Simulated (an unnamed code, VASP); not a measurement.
# GaN in VASP and in the unnamed code

```
Ga N
1.0
     3.15418    0.00000    0.00000
    -1.57709    2.73160    0.00000
     0.00000    0.00000   21.34000
Ga N
1 1
Direct
  0.33333 0.66667 0.64131
  0.00000 0.00000 0.64259
```

Alike in both runs: task single point; functional PBEsol; dispersion D4; k mesh 12 × 12 × 1; occupations gaussian, width 0.04 eV; no spin polarisation.

|  | VASP | unnamed code |
| --- | --- | --- |
| version | VASP 6.6.1 | unnamed code |
| potentials or method | VASP PAW PBE potentials, release 64 (Ga_d, N), cutoff 520 eV | scalar-relativistic, plane waves, PAW |
| valence electrons in the cell | 18 | 18 |

The unnamed code gave:

| Property | Result |
| --- | --- |
| gap on the k mesh at the Fermi level (eV) | 2.48 |
| least direct gap on the mesh (eV) | 2.66 |
| rms of the force components (eV/Å) | 0.056 |

Q: Estimate VASP's values.

A: gap on the k mesh at the Fermi level (eV): 2.49; least direct gap on the mesh (eV): 2.67; rms of the force components (eV/Å): 0.058.

VASP's potentials were made for PBE, not for PBEsol, and the unnamed code warns of the same on its side. Atom by atom the forces differ by 0.002 eV/Å (rms over components). The unnamed code's warnings: xc potential rough in thin density.

How long it took:

|  | VASP | unnamed code |
| --- | --- | --- |
| wall time | not given | 3.3 s |
| run on | 1 core | 2 threads |
| processor | Intel Xeon Platinum 8259CL (Skylake/Cascade Lake) | Intel Xeon Platinum 8559C (Emerald Rapids) |
| launch command | `mpirun -np 1 vasp_std > vasp.out` | `dft run input.yaml --threads 2 --pin off --max-ram 5120MiB --backend cpu --events-out ev --progress --plain --runs-dir out` |

Each run was timed once on a shared host, so it is rough. A run may also have computed things that aren't shown. The unnamed code was a development build.
